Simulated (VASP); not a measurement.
# MgO (Fm-3m) in VASP: further runs

Runs on MgO. Level: PBEsol. Tasks: single point, relaxation of the atoms.

All numbers are computed with VASP 6.6.1; they aren't measurements. Logs are shortened: lines on timing, memory, paths and dates and some standing lists are left out, and cuts for length are marked.

## (1) The cell of the first run

It takes space group Fm-3m (No. 225, cubic). The conventional cell has a = 4.173 Å, b = 4.173 Å, c = 4.173 Å, α = 90.00°, β = 90.00°, γ = 90.00°. Within 2.8 Å of Mg (site symmetry m-3m) lie 6 O at 2.09 Å. Within 2.8 Å of O (site symmetry m-3m) lie 6 Mg at 2.09 Å.

## (2) Single point, PBEsol

File INCAR:

```
SYSTEM = MgO
  PREC = Accurate
  ENCUT = 600
  EDIFF = 1E-6
  ISMEAR = 0
  SIGMA = 0.01
  LREAL = .False.
  LASPH = .True.
  NELM = 120
  ALGO = Normal
  ISIF = 2
  LWAVE = .False.
  LCHARG = .False.
  GGA = PS
  NBANDS = 11
  GGA_COMPAT = .False.
```

File KPOINTS:

```
Automatic mesh
0
Gamma
  8 8 8
  0 0 0
```

File POSCAR:

```
MgO
1.0
    0.0000000000      2.0863042994      2.0863042994
    2.0863042994      0.0000000000      2.0863042994
    2.0863042994      2.0863042994      0.0000000000
Mg O
1 1
Direct
    0.0000000000      0.0000000000      0.0000000000
    0.5000000000      0.5000000000      0.5000000000
```

Potentials or basis: VASP PAW PBE potentials, release 64 (Mg, O).

Command:

```sh
> cat potpaw_PBE.64/Mg/POTCAR potpaw_PBE.64/O/POTCAR > POTCAR
> mpirun -np 1 vasp_std > vasp.out
```

OUTCAR:

```text
SYSTEM = MgO
   PREC = Accurate
   ENCUT = 600
   EDIFF = 1E-6
   ISMEAR = 0
   LREAL = .False.
   LASPH = .True.
   NELM = 120
   ISIF = 2
   GGA = PS

 ion  position               nearest neighbor table
   1  0.000  0.000  0.000-   2 2.09   2 2.09   2 2.09   2 2.09   2 2.09   2 2.09
   2  0.500  0.500  0.500-   1 2.09   1 2.09   1 2.09   1 2.09   1 2.09   1 2.09

  LATTYP: Found a face centered cubic cell.
 ALAT       =     4.1726085988

  Lattice vectors:

 A1 = (   0.0000000000,   2.0863042994,   2.0863042994)
 A2 = (   2.0863042994,   0.0000000000,   2.0863042994)
 A3 = (   2.0863042994,   2.0863042994,   0.0000000000)

Analysis of symmetry for initial positions (statically):
=====================================================================
 Subroutine PRICEL returns:
 Original cell was already a primitive cell.

 Routine SETGRP: Setting up the symmetry group for a
 face centered cubic supercell.

 Subroutine GETGRP returns: Found 48 space group operations
 (whereof 48 operations were pure point group operations)
 out of a pool of 48 trial point group operations.

The static configuration has the point symmetry O_h .

Analysis of symmetry for dynamics (positions and initial velocities):
=====================================================================
 Subroutine PRICEL returns:
 Original cell was already a primitive cell.

 Routine SETGRP: Setting up the symmetry group for a
 face centered cubic supercell.

 Subroutine GETGRP returns: Found 48 space group operations
 (whereof 48 operations were pure point group operations)
 out of a pool of 48 trial point group operations.

The dynamic configuration has the point symmetry O_h .

 Subroutine INISYM returns: Found 48 space group operations
 (whereof 48 operations are pure point group operations),
 and found     1 'primitive' translations

----------------------------------------------------------------------------------------

                                     Primitive cell

  volume of cell :      18.1620

  direct lattice vectors                    reciprocal lattice vectors
     0.000000000  2.086304299  2.086304299    -0.239658232  0.239658232  0.239658232
     2.086304299  0.000000000  2.086304299     0.239658232 -0.239658232  0.239658232
     2.086304299  2.086304299  0.000000000     0.239658232  0.239658232 -0.239658232

  length of vectors
     2.950479835  2.950479835  2.950479835     0.415100234  0.415100234  0.415100234

  position of ions in fractional coordinates (direct lattice)
     0.000000000  0.000000000  0.000000000
     0.500000000  0.500000000  0.500000000

  ion indices of the primitive-cell ions
   primitive index   ion index
                 1           1
                 2           2

----------------------------------------------------------------------------------------

 KPOINTS: Automatic mesh

Automatic generation of k-mesh.
 Grid dimensions read from file:
 generate k-points for:    8    8    8

 Generating k-lattice:

  Cartesian coordinates                     Fractional coordinates (reciprocal lattice)
    -0.029957279  0.029957279  0.029957279     0.125000000  0.000000000  0.000000000
     0.029957279 -0.029957279  0.029957279     0.000000000  0.125000000  0.000000000
     0.029957279  0.029957279 -0.029957279     0.000000000  0.000000000  0.125000000

  Length of vectors
     0.051887529  0.051887529  0.051887529

  Shift w.r.t. Gamma in fractional coordinates (k-lattice)
     0.000000000  0.000000000  0.000000000

 Subroutine IBZKPT returns following result:
 ===========================================

 Found     29 irreducible k-points:

 Following reciprocal coordinates:
            Coordinates               Weight
  0.000000  0.000000  0.000000      1.000000
  0.125000  0.000000  0.000000      8.000000
  0.250000  0.000000  0.000000      8.000000
  0.375000  0.000000  0.000000      8.000000
  0.500000  0.000000  0.000000      4.000000
  0.125000  0.125000  0.000000      6.000000
[... 16 lines left out ...]
  0.500000  0.250000  0.125000     48.000000
 -0.375000  0.250000  0.125000     24.000000
 [... further k-points ...]
   k-points           NKPTS =     29   k-points in BZ     NKDIM =     29   number of bands    NBANDS=     11
   number of dos      NEDOS =    301   number of ions     NIONS =      2
   total plane-waves  NPLWV =  13824
   dimension x,y,z NGX =    24 NGY =   24 NGZ =   24
   dimension x,y,z NGXF=    48 NGYF=   48 NGZF=   48
   ions per type =               1   1
   NGX,Y,Z   is equivalent  to a cutoff of  13.52, 13.52, 13.52 a.u.
   NGXF,Y,Z  is equivalent  to a cutoff of  27.05, 27.05, 27.05 a.u.
 SYSTEM =  MgO
   PREC   = accura    normal or accurate (medium, high low for compatibility)
   ISTART =      0    job   : 0-new  1-cont  2-samecut
   ICHARG =      2    charge: 1-file 2-atom 10-const
   ISPIN  =      1    spin polarized calculation?
   LNONCOLLINEAR =      F non collinear calculations
   LSORBIT =      F    spin-orbit coupling
   LASPH  =      T    aspherical Exc in radial PAW
   ENCUT  =  600.0 eV  44.10 Ry    6.64 a.u.   5.89  5.89  5.89*2*pi/ulx,y,z
   NELM   =    120;   NELMIN=  2; NELMDL= -5     # of ELM steps
   EDIFF  = 0.1E-05   stopping-criterion for ELM
   LREAL  =      F    real-space projection
   EDIFFG = 0.1E-04   stopping-criterion for IOM
   NSW    =      0    number of steps for IOM
   IBRION =     -1    ionic relax: 0-MD 1-quasi-New 2-CG
   NFREE  =      0    steps in history (QN), initial steepest desc. (CG)
   ISIF   =      2    stress and relaxation
   ISYM   =      2    0-nonsym 1-usesym 2-fastsym
   POTIM  = 0.5000    time-step for ionic-motion
   TEBEG  =    0.0;   TEEND  =   0.0 temperature during run
   PSTRESS=    0.0 pullay stress
   NELECT =       8.0000    total number of electrons
   NUPDOWN=      -1.0000    fix difference up-down
   EMIN   =  10.00;   EMAX   =-10.00  energy-range for DOS
   EFERMI =   0.00;   METHOD = LEGACY
   ISMEAR =     0;   SIGMA  =   0.01  broadening in eV -4-tet -1-fermi 0-gaus
   EFERMI_NEDOS =   21; number of points for ismear=-14 and -15
   IALGO  =     38    algorithm
   IMIX   =      4    mixing-type and parameters
     AMIX     =   0.40;   BMIX     =  1.00
     AMIX_MAG =   1.60;   BMIX_MAG =  1.00
  volume/ion in A,a.u.               =       9.08        61.28
  Fermi-wavevector in a.u.,A,eV,Ry     =   1.245615  2.353871 21.110212  1.551557
  Thomas-Fermi vector in A             =   2.379829
   LORBIT       =      0    0 simple, 1 ext, 2 COOP (PROOUT), +10 PAW based schemes
   GGA     = PS    functional components
   LHFCALC =     F    Hartree Fock is set to
   AEXX    =    0.0000 exact exchange contribution
   IVDW    =     0    specifies the selected vdW correction
   LEPSILON=     F    determine dielectric tensor
   LRPA    =     F    only Hartree local field effects (RPA)
 non-spin polarized calculation
 Gauss-broadening in eV      SIGMA  =   0.01
  energy-cutoff  :      600.00
  volume of cell :       18.16
 maximum number of plane-waves:       620
   NGX = 11   NGY = 11   NGZ = 11

 number of electron       8.0000002 magnetization

 Free energy of the ion-electron system (eV)
  ---------------------------------------------------
  ext. energy  EPLUGINS =         0.00000000
  ---------------------------------------------------
  free energy    TOTEN  =       -12.50819146 eV

  energy without entropy =      -12.50819146  energy(sigma->0) =      -12.50819146

 E-fermi :   3.4193     XC(G=0): -11.4473

 val. band max:        3.2806048763   @ k =   0.0000   0.0000   0.0000
 cond. band min:       8.1939044141   @ k =   0.0000   0.0000   0.0000
 fundamental gap:      4.9132995378
 Fermi energy:         3.4192549422

 k-point     1 :       0.0000    0.0000    0.0000
  band No.  band energies     occupation
      1     -14.0734      2.00000
      2       3.2806      2.00000
      3       3.2806      2.00000
      4       3.2806      2.00000
      5       8.1939      0.00000
      6      19.0710      0.00000
      7      19.0710      0.00000
      8      19.0710      0.00000
      9      22.9882      0.00000
     10      24.9057      0.00000
     11      24.9057      0.00000

 k-point     2 :       0.1250    0.0000    0.0000
  band No.  band energies     occupation
      1     -13.8988      2.00000
      2       2.3003      2.00000
      3       3.1706      2.00000
      4       3.1706      2.00000
      5       9.1103      0.00000
      6      17.3700      0.00000
      7      19.4496      0.00000
      8      19.4496      0.00000
      9      23.9878      0.00000
     10      23.9878      0.00000
     11      25.2803      0.00000

 k-point     3 :       0.2500    0.0000    0.0000
  band No.  band energies     occupation
      1     -13.4431      2.00000
      2       0.5306      2.00000
      3       2.9173      2.00000
      4       2.9173      2.00000
      5      10.5292      0.00000
      6      15.8734      0.00000
      7      20.0140      0.00000
      8      20.0140      0.00000
      9      23.5872      0.00000
     10      23.5872      0.00000
     11      25.6105      0.00000

 k-point     4 :       0.3750    0.0000    0.0000
  band No.  band energies     occupation
      1     -12.9248      2.00000
      2      -0.9459      2.00000
      3       2.6794      2.00000
      4       2.6794      2.00000
      5      11.1512      0.00000
      6      15.8108      0.00000
      7      19.9033      0.00000
      8      19.9033      0.00000
      9      24.8051      0.00000
     10      24.8980      0.00000
     11      24.8980      0.00000
[... 239 lines left out ...]
 k-point    22 :       0.3750    0.2500    0.1250
  band No.  band energies     occupation
      1     -13.1160      2.00000
      2       0.1560      2.00000
      3       2.0694      2.00000
      4       2.6299      2.00000
      5      11.9678      0.00000
      6      14.7044      0.00000
      7      18.5613      0.00000
      8      21.0251      0.00000
      9      21.5010      0.00000
     10      25.9122      0.00000
     11      29.4495      0.00000

 k-point    23 :       0.5000    0.2500    0.1250
  band No.  band energies     occupation
      1     -12.7070      2.00000
      2      -0.5754      2.00000
      3       1.4652      2.00000
      4       2.3651      2.00000
      5      12.8922      0.00000
      6      14.9877      0.00000
      7      17.4059      0.00000
      8      20.6423      0.00000
      9      23.1230      0.00000
     10      25.9063      0.00000
     11      29.6382      0.00000

 k-point    24 :      -0.3750    0.2500    0.1250
  band No.  band energies     occupation
      1     -12.5241      2.00000
      2      -0.8898      2.00000
      3       1.2483      2.00000
      4       2.2408      2.00000
      5      13.0114      0.00000
      6      15.6236      0.00000
      7      16.9691      0.00000
      8      20.3988      0.00000
      9      23.9912      0.00000
     10      25.5855      0.00000
     11      29.7587      0.00000

 [... further k-points ...]

------------------------ aborting loop because EDIFF is reached ----------------------------------------

  FORCE on cell =-STRESS in cart. coord.  units (eV):
  Direction    XX          YY          ZZ          XY          YZ          ZX
  --------------------------------------------------------------------------------------
  -------------------------------------------------------------------------------------
  Total        0.4855903      0.4855903      0.4855903      0.0000000      0.0000000      0.0000000
  in kB       42.8368631     42.8368631     42.8368631      0.0000000      0.0000000      0.0000000
  external PRESSURE =      42.8368631 kB  Pullay stress =       0.0000000 kB

 VOLUME and BASIS-vectors are now :
 -----------------------------------------------------------------------------
  energy-cutoff  :      600.00
  volume of cell :       18.16
      direct lattice vectors                 reciprocal lattice vectors
     0.000000000  2.086304299  2.086304299    -0.239658232  0.239658232  0.239658232
     2.086304299  0.000000000  2.086304299     0.239658232 -0.239658232  0.239658232
     2.086304299  2.086304299  0.000000000     0.239658232  0.239658232 -0.239658232

 POSITION                                       TOTAL-FORCE (eV/Angst)
 -----------------------------------------------------------------------------------
      0.00000      0.00000      0.00000        -0.000000     -0.000000     -0.000000
      2.08630      2.08630      2.08630         0.000000      0.000000      0.000000
 -----------------------------------------------------------------------------------
    total drift:                               -0.000000     -0.000000      0.000000

  FREE ENERGIE OF THE ION-ELECTRON SYSTEM (eV)
  ---------------------------------------------------
  free  energy   TOTEN  =       -12.5081914630 eV

  energy  without entropy=      -12.5081914630  energy(sigma->0) =      -12.50819146
```

It took 6 s on 1 thread of Intel Xeon 8481C, shared host; peak memory 0.14 GiB.

What came out:

```yaml
Free_energy: -12.5082 eV
Pressure: 4.3 GPa
Band_gap_on_the_k_mesh: 4.91 eV
```

Caveat: the cell stands under pressure; the PAW data sets were made with another functional, which shifts forces and pressure a little.

## (3) Single point, PBEsol

File INCAR:

```
PREC = Accurate
ENCUT = 600
EDIFF = 1E-6
ISMEAR = 0
SIGMA = 0.01
LREAL = False
LASPH = True
NELM = 120
ALGO = Normal
ISIF = 2
LWAVE = False
LCHARG = False
GGA = PS
NBANDS = 11
GGA_COMPAT = False
```

File KPOINTS:

```
regular mesh
0
Gamma
  8 8 8
```

POSCAR is that of step 2.

Potentials or basis: VASP PAW PBE potentials, release 64 (Mg, O).

Command:

```sh
> cat potpaw_PBE.64/Mg/POTCAR potpaw_PBE.64/O/POTCAR > POTCAR
> mpirun -np 1 vasp_std > vasp.out
```

Wall time 6.2 s (1 thread of Intel Xeon 8481C, shared host); peak memory 0.14 GiB.

It converged, with:

```yaml
Free_energy: -12.5082 eV
Pressure: 4.3 GPa
Band_gap_on_the_k_mesh: 4.91 eV
```

Levels at points of the mesh, in eV from the valence-band top:
```
           k point  band 1  band 2  band 3  band 4  band 5  band 6  band 7  band 8
(0.00, 0.00, 0.00)  -17.35    0.00    0.00    0.00    4.91   15.79   15.79   15.79
(0.50, 0.00, 0.00)  -15.97   -4.81   -0.70   -0.70    7.92   12.82   16.47   16.47
(0.50, 0.50, 0.00)  -15.69   -4.26   -1.41   -1.41    8.95   10.19   13.27   19.27
```

Caveat: the cell stands under pressure; the PAW data sets were made with another functional, which shifts forces and pressure a little.

[end of part 1 of 2]
